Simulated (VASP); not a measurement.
# Y2F3 (P-4m2) in VASP: a series of runs

Y2F3 is run at these levels: PBE; tasks: single point.

Everything below comes from runs of VASP 6.6.1. Logs are shortened: lines on timing, memory, paths and dates and some standing lists are left out, and cuts for length are marked.

### Step 1. The cell of the first run

It takes space group P-4m2 (No. 115, tetragonal). Conventional cell: a = 3.666 Å, b = 3.666 Å, c = 6.054 Å, α = 90.00°, β = 90.00°, γ = 90.00°. Y (site symmetry 2mm) has 7 F at 2.28 to 2.76 Å within 3.0 Å. F (site symmetry 2mm) has 5 Y at 2.28 to 2.76 Å and 6 F at 2.92 to 2.99 Å within 3.0 Å. Within 3.1 Å of F (site symmetry -4m2) lie 4 Y at 2.31 Å and 4 F at 2.99 Å.

The cell was generated, and may not be a known phase.

### Step 2. Single point, PBE

INCAR

```
SYSTEM = Y2F3
ALGO = Normal
EDIFF = 1E-6
ENCUT = 600
GGA = PE
GGA_COMPAT = .False.
ISIF = 2
ISMEAR = 0
LASPH = .True.
LCHARG = .False.
LREAL = .False.
LWAVE = .False.
NBANDS = 30
NELM = 120
PREC = Accurate
SIGMA = 0.2
```

KPOINTS

```
k-points
0
Gamma
  5 5 3
  0 0 0
```

POSCAR

```
Y2F3
1.0
    3.6661796191      0.0000000000      0.0000000000
    0.0000000000      3.6661796191      0.0000000000
    0.0000000000      0.0000000000      6.0538936624
Y F
2 3
Direct
    0.5000000000      0.0000000000      0.2334771950
    0.0000000000      0.5000000000      0.7665228050
    0.0000000000      0.5000000000      0.3893232683
    0.5000000000      0.0000000000      0.6106767317
    0.5000000000      0.5000000000      0.0000000000
```

Potentials or basis: VASP PAW PBE potentials, release 64 (Y_sv, F).

Command:

```
> cat potpaw_PBE.64/Y_sv/POTCAR potpaw_PBE.64/F/POTCAR > POTCAR
> mpirun -np 1 vasp_std > vasp.out
```

OUTCAR:

```text
SYSTEM = Y2F3
   EDIFF = 1E-6
   ENCUT = 600
   GGA = PE
   ISIF = 2
   ISMEAR = 0
   LASPH = .True.
   LREAL = .False.
   NELM = 120
   PREC = Accurate

 ion  position               nearest neighbor table
   1  0.500  0.000  0.233-   4 2.28   5 2.31   5 2.31   3 2.76   3 2.76   3 2.76   3 2.76   2 3.84
                             2 3.84   2 3.84   2 3.84   2 4.14   2 4.14   2 4.14   2 4.14
   2  0.000  0.500  0.767-   3 2.28   5 2.31   5 2.31   4 2.76   4 2.76   4 2.76   4 2.76   1 3.84
                             1 3.84   1 3.84   1 3.84   1 4.14   1 4.14   1 4.14   1 4.14
   3  0.000  0.500  0.389-   2 2.28   1 2.76   1 2.76   1 2.76   1 2.76
   4  0.500  0.000  0.611-   1 2.28   2 2.76   2 2.76   2 2.76   2 2.76
   5  0.500  0.500  0.000-   1 2.31   2 2.31   1 2.31   2 2.31

  LATTYP: Found a simple tetragonal cell.
 ALAT       =     3.6661796191
 C/A-ratio  =     1.6512812495

  Lattice vectors:

 A1 = (   3.6661796191,   0.0000000000,   0.0000000000)
 A2 = (   0.0000000000,   3.6661796191,   0.0000000000)
 A3 = (   0.0000000000,   0.0000000000,   6.0538936624)

Analysis of symmetry for initial positions (statically):
=====================================================================
 Subroutine PRICEL returns:
 Original cell was already a primitive cell.

 Routine SETGRP: Setting up the symmetry group for a
 simple tetragonal supercell.

 Subroutine GETGRP returns: Found  8 space group operations
 (whereof  8 operations were pure point group operations)
 out of a pool of 16 trial point group operations.

The static configuration has the point symmetry D_2d.

Analysis of symmetry for dynamics (positions and initial velocities):
=====================================================================
 Subroutine PRICEL returns:
 Original cell was already a primitive cell.

 Routine SETGRP: Setting up the symmetry group for a
 simple tetragonal supercell.

 Subroutine GETGRP returns: Found  8 space group operations
 (whereof  8 operations were pure point group operations)
 out of a pool of 16 trial point group operations.

The dynamic configuration has the point symmetry D_2d.

 Subroutine INISYM returns: Found  8 space group operations
 (whereof  8 operations are pure point group operations),
 and found     1 'primitive' translations

----------------------------------------------------------------------------------------

                                     Primitive cell

  volume of cell :      81.3696
[... 83 lines left out ...]
   LREAL  =      F    real-space projection
   EDIFFG = 0.1E-04   stopping-criterion for IOM
   NSW    =      0    number of steps for IOM
   IBRION =     -1    ionic relax: 0-MD 1-quasi-New 2-CG
   NFREE  =      0    steps in history (QN), initial steepest desc. (CG)
   ISIF   =      2    stress and relaxation
   ISYM   =      2    0-nonsym 1-usesym 2-fastsym
   POTIM  = 0.5000    time-step for ionic-motion
   TEBEG  =    0.0;   TEEND  =   0.0 temperature during run
   PSTRESS=    0.0 pullay stress
   NELECT =      43.0000    total number of electrons
   NUPDOWN=      -1.0000    fix difference up-down
   EMIN   =  10.00;   EMAX   =-10.00  energy-range for DOS
   EFERMI =   0.00;   METHOD = LEGACY
   ISMEAR =     0;   SIGMA  =   0.20  broadening in eV -4-tet -1-fermi 0-gaus
   EFERMI_NEDOS =   21; number of points for ismear=-14 and -15
   IALGO  =     38    algorithm
   IMIX   =      4    mixing-type and parameters
     AMIX     =   0.40;   BMIX     =  1.00
     AMIX_MAG =   1.60;   BMIX_MAG =  1.00
  volume/ion in A,a.u.               =      16.27       109.82
  Fermi-wavevector in a.u.,A,eV,Ry     =   1.323560  2.501165 23.834829  1.751810
  Thomas-Fermi vector in A             =   2.453159
   LORBIT       =      0    0 simple, 1 ext, 2 COOP (PROOUT), +10 PAW based schemes
   GGA     = PE    functional components
   LHFCALC =     F    Hartree Fock is set to
   AEXX    =    0.0000 exact exchange contribution
   IVDW    =     0    specifies the selected vdW correction
   LEPSILON=     F    determine dielectric tensor
   LRPA    =     F    only Hartree local field effects (RPA)
 non-spin polarized calculation
 Gauss-broadening in eV      SIGMA  =   0.20
  energy-cutoff  :      600.00
  volume of cell :       81.37
 maximum number of plane-waves:      2736
 NGX is ok and might be reduce to    30
   NGX = 15   NGY = 15   NGZ = 25

 number of electron      42.9999967 magnetization

 Free energy of the ion-electron system (eV)
  ---------------------------------------------------
  ext. energy  EPLUGINS =         0.00000000
  ---------------------------------------------------
  free energy    TOTEN  =       -32.62855001 eV

  energy without entropy =      -32.59130633  energy(sigma->0) =      -32.60992817

 E-fermi :   5.7673     XC(G=0): -10.0995

 val. band max:        5.7207294416   @ k =   0.2000   0.2000   0.3333
 cond. band min:       5.7804938818   @ k =   0.2000   0.2000   0.0000
 fundamental gap:      0.0597644402
 Fermi energy:         5.7673216274

 k-point     1 :       0.0000    0.0000    0.0000
  band No.  band energies     occupation
      1     -38.9732      2.00000
      2     -38.9337      2.00000
      3     -22.7185      2.00000
      4     -21.3272      2.00000
      5     -20.8140      2.00000
      6     -19.0297      2.00000
[... 385 lines left out ...]
     29       8.7129      0.00000
     30       8.7514      0.00000

------------------------ aborting loop because EDIFF is reached ----------------------------------------

  FORCE on cell =-STRESS in cart. coord.  units (eV):
  Direction    XX          YY          ZZ          XY          YZ          ZX
  --------------------------------------------------------------------------------------
  -------------------------------------------------------------------------------------
  Total       -0.0266443     -0.0266443     -0.1647138      0.0000000      0.0000000      0.0000000
  in kB       -0.5246298     -0.5246298     -3.2432343      0.0000000      0.0000000      0.0000000
  external PRESSURE =      -1.4308313 kB  Pullay stress =       0.0000000 kB

 VOLUME and BASIS-vectors are now :
 -----------------------------------------------------------------------------
  energy-cutoff  :      600.00
  volume of cell :       81.37
      direct lattice vectors                 reciprocal lattice vectors
     3.666179619  0.000000000  0.000000000     0.272763504  0.000000000  0.000000000
     0.000000000  3.666179619  0.000000000     0.000000000  0.272763504  0.000000000
     0.000000000  0.000000000  6.053893662     0.000000000  0.000000000  0.165182948

 POSITION                                       TOTAL-FORCE (eV/Angst)
 -----------------------------------------------------------------------------------
      1.83309      0.00000      1.41345         0.000000      0.000000     -0.003001
      0.00000      1.83309      4.64045         0.000000      0.000000      0.003001
      0.00000      1.83309      2.35692         0.000000      0.000000      0.011496
      1.83309      0.00000      3.69697        -0.000000      0.000000     -0.011496
      1.83309      1.83309      0.00000         0.000000     -0.000000      0.000000
 -----------------------------------------------------------------------------------
    total drift:                                0.000000      0.000000     -0.000000

  FREE ENERGIE OF THE ION-ELECTRON SYSTEM (eV)
  ---------------------------------------------------
  free  energy   TOTEN  =       -32.6285500082 eV

  energy  without entropy=      -32.5913063292  energy(sigma->0) =      -32.60992817
```

OSZICAR:

```text
N       E                     dE             d eps       ncg     rms          rms(c)
DAV:   1     0.306716008802E+03    0.30672E+03   -0.24692E+04   720   0.156E+03
DAV:   2    -0.141755839231E+02   -0.32089E+03   -0.31354E+03   918   0.378E+02
DAV:   3    -0.342643626992E+02   -0.20089E+02   -0.19810E+02   982   0.829E+01
DAV:   4    -0.357302707865E+02   -0.14659E+01   -0.14635E+01  1156   0.155E+01
DAV:   5    -0.357468950298E+02   -0.16624E-01   -0.16622E-01   894   0.195E+00    0.301E+01
DAV:   6    -0.327609162855E+02    0.29860E+01   -0.11827E+01   780   0.194E+01    0.230E+01
DAV:   7    -0.326370992079E+02    0.12382E+00   -0.13130E+00  1084   0.583E+00    0.119E+01
DAV:   8    -0.326333626029E+02    0.37366E-02   -0.15469E-01   866   0.245E+00    0.104E+00
DAV:   9    -0.326286231231E+02    0.47395E-02   -0.33010E-02   822   0.108E+00    0.449E-01
DAV:  10    -0.326284186225E+02    0.20450E-03   -0.33050E-03   984   0.372E-01    0.197E-01
DAV:  11    -0.326285419907E+02   -0.12337E-03   -0.57342E-04   902   0.163E-01    0.809E-02
DAV:  12    -0.326285514390E+02   -0.94484E-05   -0.57190E-05  1132   0.407E-02    0.304E-02
DAV:  13    -0.326285496121E+02    0.18269E-05   -0.74273E-06   852   0.209E-02    0.158E-02
DAV:  14    -0.326285500082E+02   -0.39608E-06   -0.12848E-06   624   0.824E-03
   1 F= -.32628550E+02 E0= -.32609928E+02  d E =-.372437E-01
```

stdout:

```text
POSCAR found type information on POSCAR Y F
 POSCAR found :  2 types and       5 ions
 scaLAPACK will be used
 LDA part: xc-table for (Slater+PW92), standard interpolation
 POSCAR, INCAR and KPOINTS ok, starting setup
 FFT: planning ... GRIDC
 FFT: planning ... GRID_SOFT
 FFT: planning ... GRID
 WAVECAR not read
 entering main loop
```

Run time: 33 s. Hardware: 1 thread of Intel Xeon 8481C, shared host; peak memory 0.22 GiB.

Results:

```yaml
Free_energy: -32.6286 eV
Pressure: -0.1 GPa
Largest_force: 0.011 eV/Å
Band_gap_on_the_k_mesh: zero (an odd number of electrons rules out a gap without spin polarisation)
```

Forces in eV/Å, atoms in the order of the input:
```
Y    0.000  0.000 -0.003
Y    0.000  0.000  0.003
F    0.000  0.000  0.011
F    0.000  0.000 -0.011
F    0.000  0.000  0.000
```

Caveat: an odd number of electrons without spin polarisation forces a metal; a magnetic or distorted state may lie lower.

### Step 3. Single point, PBE

This run uses another cell than the first one, of 16.15 Å³/atom.

INCAR

```
SYSTEM = Y2F3
ALGO = Normal ; EDIFF = 1E-6
ENCUT = 600 ; GGA = PE
GGA_COMPAT = .FALSE. ; ISIF = 2
ISMEAR = 0 ; LASPH = .TRUE.
LCHARG = .TRUE. ; LELF = .TRUE.
LREAL = .FALSE. ; LVHAR = .TRUE.
LWAVE = .FALSE. ; NBANDS = 30
NELM = 120 ; PREC = Accurate
SIGMA = 0.2
```

KPOINTS

```
k-points
0
G
  5 5 3
  0 0 0
```

POSCAR

```
Y2F3
1.0
    3.6448972465      0.0000000000      0.0000000000
    0.0000000000      3.6448972465      0.0000000000
    0.0000000000      0.0000000000      6.0764652939
Y F
2 3
Direct
    0.5000000000      0.0000000000      0.2338005694
    0.0000000000      0.5000000000      0.7661994306
    0.0000000000      0.0000000000      0.0000000000
    0.5000000000      0.0000000000      0.6103055651
    0.0000000000      0.5000000000      0.3896944349
```

Potentials or basis: VASP PAW PBE potentials, release 64 (Y_sv, F).

Command:

```
> cat potpaw_PBE.64/Y_sv/POTCAR potpaw_PBE.64/F/POTCAR > POTCAR
> mpirun -np 1 vasp_std > vasp.out
```

OUTCAR:

```text
SYSTEM = Y2F3
   EDIFF = 1E-6
   ENCUT = 600
   GGA = PE
   ISIF = 2
   ISMEAR = 0
   LASPH = .TRUE.
   LREAL = .FALSE.
   NELM = 120
   PREC = Accurate

 ion  position               nearest neighbor table
   1  0.500  0.000  0.234-   4 2.29   3 2.31   3 2.31   5 2.75   5 2.75   5 2.75   5 2.75   2 3.84
                             2 3.84   2 3.84   2 3.84   2 4.14   2 4.14   2 4.14   2 4.14
   2  0.000  0.500  0.766-   5 2.29   3 2.31   3 2.31   4 2.75   4 2.75   4 2.75   4 2.75   1 3.84
                             1 3.84   1 3.84   1 3.84   1 4.14   1 4.14   1 4.14   1 4.14
[... 590 lines left out ...]
  -------------------------------------------------------------------------------------
  Total        0.2549661      0.2549661     -0.0735486      0.0000000      0.0000000     -0.0000000
  in kB        5.0602431      5.0602431     -1.4596986      0.0000000      0.0000000     -0.0000000
  external PRESSURE =       2.8869292 kB  Pullay stress =       0.0000000 kB

 VOLUME and BASIS-vectors are now :
 -----------------------------------------------------------------------------
  energy-cutoff  :      600.00
  volume of cell :       80.73
      direct lattice vectors                 reciprocal lattice vectors
     3.644897246  0.000000000  0.000000000     0.274356157  0.000000000  0.000000000
     0.000000000  3.644897246  0.000000000     0.000000000  0.274356157  0.000000000
     0.000000000  0.000000000  6.076465294     0.000000000  0.000000000  0.164569359

 POSITION                                       TOTAL-FORCE (eV/Angst)
 -----------------------------------------------------------------------------------
      1.82245      0.00000      1.42068         0.000000      0.000000     -0.016132
      0.00000      1.82245      4.65578         0.000000     -0.000000      0.016132
      0.00000      0.00000      0.00000        -0.000000      0.000000      0.000000
      1.82245      0.00000      3.70850         0.000000      0.000000      0.002241
      0.00000      1.82245      2.36796         0.000000      0.000000     -0.002241
 -----------------------------------------------------------------------------------
    total drift:                                0.000000      0.000000      0.000000

  FREE ENERGIE OF THE ION-ELECTRON SYSTEM (eV)
  ---------------------------------------------------
  free  energy   TOTEN  =       -32.6253435767 eV

  energy  without entropy=      -32.5892853818  energy(sigma->0) =      -32.60731448
```

stdout:

```text
POSCAR found type information on POSCAR Y F
 POSCAR found :  2 types and       5 ions
 scaLAPACK will be used
 LDA part: xc-table for (Slater+PW92), standard interpolation
 POSCAR, INCAR and KPOINTS ok, starting setup
 FFT: planning ... GRIDC
 FFT: planning ... GRID_SOFT
 FFT: planning ... GRID
 WAVECAR not read
 entering main loop
```

Wall time 49 s (1 thread of Intel Xeon 8481C, shared host); peak memory 0.22 GiB.

Results:

```
Free energy            : -32.6253 eV
Pressure               : 0.3 GPa
Largest force          : 0.016 eV/Å
Band gap on the k mesh : zero (an odd number of electrons rules out a gap without spin polarisation)
```

Forces on the atoms (eV/Å):
```
Y    0.000  0.000 -0.016
Y    0.000  0.000  0.016
F    0.000  0.000  0.000
F    0.000  0.000  0.002
F    0.000  0.000 -0.002
```

Caveat: an odd number of electrons without spin polarisation forces a metal; a magnetic or distorted state may lie lower.

The gap in the log of VASP goes by the Fermi energy; the results here count the filled bands.